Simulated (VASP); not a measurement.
# TaN (Fm-3m) in VASP: a series of runs, part 2 of 2

VASP 6.6.1.

## Step 3: Single point, revPBE+D3(BJ), collinear spin (10.44 Å³/atom)

This run uses another cell than the first one, of 10.44 Å³/atom.

The input, INCAR:

```
PREC = Accurate
ENCUT = 600
EDIFF = 1E-6
ISMEAR = 0
SIGMA = 0.05
LREAL = False
LASPH = True
NELM = 200
ALGO = Normal
ISIF = 2
LWAVE = False
LCHARG = False
ISPIN = 2
MAGMOM = 0.05 0
LORBIT = 11
LMAXMIX = 4
GGA = RE
IVDW = 12
NBANDS = 19
GGA_COMPAT = False
```

The input, KPOINTS:

```
Automatic mesh
0
Gamma
  10 10 10
```

The input, POSCAR:

```
TaN
1.0
    0.0000000000      2.1853900725      2.1853900725
    2.1853900725      0.0000000000      2.1853900725
    2.1853900725      2.1853900725      0.0000000000
Ta N
1 1
Direct
    0.5000000000      0.5000000000      0.5000000000
    0.0000000000      0.0000000000      0.0000000000
```

Potentials or basis: VASP PAW PBE potentials, release 64 (Ta_pv, N).

Launch:

```sh
cat potpaw_PBE.64/Ta_pv/POTCAR potpaw_PBE.64/N/POTCAR > POTCAR
mpirun -np 1 vasp_std > vasp.out
```

OUTCAR:

```text
PREC = Accurate
   ENCUT = 600
   EDIFF = 1E-6
   ISMEAR = 0
   LREAL = False
   LASPH = True
   NELM = 200
   ISIF = 2
   ISPIN = 2
   LORBIT = 11
   GGA = RE
   IVDW = 12
 IVDW          = 12

 ion  position               nearest neighbor table
   1  0.500  0.500  0.500-   2 2.19   2 2.19   2 2.19   2 2.19   2 2.19   2 2.19
   2  0.000  0.000  0.000-   1 2.19   1 2.19   1 2.19   1 2.19   1 2.19   1 2.19

  LATTYP: Found a face centered cubic cell.
 ALAT       =     4.3707801450

  Lattice vectors:

[... 1277 lines left out ...]
  in kB       8.32182     8.32182     8.32182     0.00000     0.00000     0.00000
  external pressure =        8.32 kB  Pullay stress =        0.00 kB

 VOLUME and BASIS-vectors are now :
 -----------------------------------------------------------------------------
  energy-cutoff  :      600.00
  volume of cell :       20.87
      direct lattice vectors                 reciprocal lattice vectors
     0.000000000  2.185390073  2.185390073    -0.228792107  0.228792107  0.228792107
     2.185390073  0.000000000  2.185390073     0.228792107 -0.228792107  0.228792107
     2.185390073  2.185390073  0.000000000     0.228792107  0.228792107 -0.228792107

 POSITION                                       TOTAL-FORCE (eV/Angst)
 -----------------------------------------------------------------------------------
      2.18539      2.18539      2.18539         0.000000      0.000000     -0.000000
      0.00000      0.00000      0.00000         0.000000      0.000000      0.000000
 -----------------------------------------------------------------------------------
    total drift:                                0.000000      0.000000      0.000000

  FREE ENERGIE OF THE ION-ELECTRON SYSTEM (eV)
  ---------------------------------------------------
  free  energy   TOTEN  =       -22.7273360870 eV

  energy  without entropy=      -22.7261398590  energy(sigma->0) =      -22.72673797

 total charge

# of ion       s       p       d       tot
------------------------------------------
    1        0.280   6.232   2.467   8.979
    2        1.232   2.550   0.000   3.782
--------------------------------------------------
tot          1.512   8.782   2.467  12.761

 magnetization (x)

# of ion       s       p       d       tot
------------------------------------------
    1       -0.000  -0.000  -0.000  -0.000
    2        0.000   0.000   0.000   0.000
--------------------------------------------------
tot         -0.000   0.000  -0.000  -0.000
```

OSZICAR:

```text
N       E                     dE             d eps       ncg     rms          rms(c)
DAV:   1     0.109331106433E+03    0.10933E+03   -0.86134E+03  3572   0.960E+02
DAV:   2    -0.203925693487E+02   -0.12972E+03   -0.12192E+03  4034   0.296E+02
DAV:   3    -0.239077828021E+02   -0.35152E+01   -0.34755E+01  4188   0.442E+01
DAV:   4    -0.239191840919E+02   -0.11401E-01   -0.11397E-01  4024   0.260E+00
DAV:   5    -0.239192082320E+02   -0.24140E-04   -0.24140E-04  4104   0.125E-01    0.255E+01
DAV:   6    -0.210210328536E+02    0.28982E+01   -0.37551E+00  4248   0.213E+01    0.104E+01
DAV:   7    -0.209708088454E+02    0.50224E-01   -0.43436E-01  3729   0.512E+00    0.738E+00
DAV:   8    -0.209462144316E+02    0.24594E-01   -0.95788E-02  3884   0.259E+00    0.202E+00
DAV:   9    -0.209397467635E+02    0.64677E-02   -0.12061E-02  3890   0.913E-01    0.419E-01
DAV:  10    -0.209397230655E+02    0.23698E-04   -0.55602E-04  3862   0.232E-01    0.958E-02
DAV:  11    -0.209396983587E+02    0.24707E-04   -0.14158E-05  3916   0.344E-02    0.516E-02
DAV:  12    -0.209396921952E+02    0.61636E-05   -0.52665E-06  4029   0.167E-02    0.942E-03
DAV:  13    -0.209396917133E+02    0.48186E-06   -0.44187E-07  1957   0.637E-03
   1 F= -.22727336E+02 E0= -.22726738E+02  d E =-.119623E-02  mag=    -0.0000
```

It took 29 s on 1 thread of Intel Xeon 8481C, shared host; peak memory 0.21 GiB.

Results:

| Property | Result |
| --- | --- |
| Free energy | -22.7273 eV |
| Pressure | 0.8 GPa |
| Band gap on the k mesh | zero (filled and empty bands overlap) |
| Net moment | 0.00 μB per cell |
| Valence electrons inside the program's atomic spheres | Ta 8.98; N 3.78 |
| Dispersion energy per atom | -0.894 eV |

Levels at points of the mesh, in eV from the Fermi level:
Spin up:
| k point | band 4 | band 5 | band 6 | band 7 | band 8 | band 9 | band 10 | band 11 | band 12 | band 13 |
| --- | --- | --- | --- | --- | --- | --- | --- | --- | --- | --- |
| (0.00, 0.00, 0.00) | -19.11 | -3.92 | -3.92 | -3.92 | -2.20 | -2.20 | -2.20 | 0.03 | 0.03 | 1.61 |
| (0.50, 0.00, 0.00) | -15.99 | -10.58 | -7.76 | -7.76 | 1.91 | 1.91 | 2.01 | 3.81 | 7.70 | 7.70 |
| (0.50, 0.50, 0.00) | -17.85 | -6.74 | -5.64 | -4.73 | -4.73 | 2.13 | 3.60 | 3.60 | 4.67 | 7.00 |
Spin down:
```tsv
k point	band 5	band 6	band 7	band 8	band 9	band 10	band 11	band 12
(0.00, 0.00, 0.00)	-3.92	-3.92	-3.92	-2.20	-2.20	-2.20	0.02	0.02
(0.50, 0.00, 0.00)	-10.58	-7.76	-7.76	1.91	1.91	2.01	3.81	7.70
(0.50, 0.50, 0.00)	-6.74	-5.64	-4.73	-4.73	2.13	3.60	3.60	4.67
```

Caveat: the PAW data sets were made with another functional, which shifts forces and pressure a little; spin-orbit coupling is left out, which moves the levels of the heavy elements.

## Step 4: Single point, LDA, collinear spin

The input, INCAR:

```
SYSTEM = TaN
PREC     = Accurate       ! precision mode
ENCUT    = 600            ! plane-wave cutoff, eV
EDIFF    = 1E-6           ! SCF threshold, eV
ISMEAR   = 0              ! smearing method
SIGMA    = 0.05           ! smearing width, eV
LREAL    = .False.        ! projectors in reciprocal space
LASPH    = .True.         ! aspherical terms in the spheres
NELM     = 200            ! most SCF steps
ALGO     = Normal         ! electronic algorithm
ISIF     = 2              ! what is computed and relaxed
LWAVE    = .False.        ! write WAVECAR
LCHARG   = .True.         ! write CHGCAR
ISPIN    = 2              ! spin polarisation
MAGMOM   = 2 0            ! initial moments
LORBIT   = 11             ! projections on sites
LMAXMIX  = 4              ! l up to which the mixer works
GGA      = CA             ! functional
LELF     = .True.         ! ELF
LVHAR    = .True.       
NBANDS   = 19             ! bands
GGA_COMPAT= .False.
```

The input, KPOINTS:

```
Automatic mesh
0
Gamma
  10 10 10
  0 0 0
```

The input, POSCAR:

```
TaN
1.0
    0.0000000000      2.1790013101      2.1790013101
    2.1790013101      0.0000000000      2.1790013101
    2.1790013101      2.1790013101      0.0000000000
Ta N
1 1
Direct
    0.5000000000      0.5000000000      0.5000000000
    0.0000000000      0.0000000000      0.0000000000
```

Potentials or basis: VASP PAW LDA potentials, release 64 (Ta_pv, N).

Launch:

```sh
cat potpaw_LDA.64/Ta_pv/POTCAR potpaw_LDA.64/N/POTCAR > POTCAR
mpirun -np 1 vasp_std > vasp.out
```

Run time: 32 s. Hardware: 1 thread of Intel Xeon 8481C, shared host; peak memory 0.18 GiB.

Results (log left out):

```yaml
Free_energy: -24.1620 eV
Pressure: -0.6 GPa
Band_gap_on_the_k_mesh: zero (filled and empty bands overlap)
Net_moment: 0.00 μB per cell
Valence_electrons_inside_the_program's_atomic_spheres: Ta 9.03; N 3.75
```

Levels at points of the mesh, in eV from the Fermi level:
Spin up:
```tsv
k point	band 6	band 7	band 8	band 9	band 10	band 11
(0.00, 0.00, 0.00)	-3.87	-3.87	-2.26	-2.26	-2.26	-0.04
(0.50, 0.00, 0.00)	-7.80	-7.80	1.92	1.92	2.04	4.00
(0.50, 0.50, 0.00)	-5.71	-4.66	-4.66	2.09	3.63	3.63
```
Spin down:
```csv
k point,band 4,band 5,band 6,band 7,band 8,band 9,band 10,band 11,band 12,band 13
"(0.00, 0.00, 0.00)",-18.86,-3.87,-3.87,-3.87,-2.26,-2.26,-2.26,-0.04,-0.04,1.94
"(0.50, 0.00, 0.00)",-15.57,-10.59,-7.80,-7.80,1.92,1.92,2.04,4.00,7.75,7.75
"(0.50, 0.50, 0.00)",-17.58,-6.62,-5.71,-4.66,-4.66,2.09,3.63,3.63,4.87,7.05
```

Caveat: spin-orbit coupling is left out, which moves the levels of the heavy elements.

## Step 5: Overview

```tsv
level	potentials or basis	cell	gap on the mesh (eV)	pressure (GPa)	moment (μB)
PBEsol+D3(BJ)	VASP PAW PBE potentials, release 64 (Ta_pv, N)	a = 3.082 Å, angles 60.0°, 2 atoms	none	-2.2	0.00
revPBE+D3(BJ)	VASP PAW PBE potentials, release 64 (Ta_pv, N)	a = 3.091 Å, angles 60.0°, 2 atoms	none	0.8	0.00
LDA	VASP PAW LDA potentials, release 64 (Ta_pv, N)	a = 3.082 Å, angles 60.0°, 2 atoms	none	-0.6	0.00
```

Alike in all rows: task single point; spin collinear; k mesh 10 × 10 × 10; cutoff (eV) 600; smearing gaussian 0.05 eV.

Caveats: spin-orbit coupling is left out, which moves the levels of the heavy elements; the PAW data sets were made with another functional, which shifts forces and pressure a little (at least some runs).

Absolute energies hang on the potentials; compare differences alone.
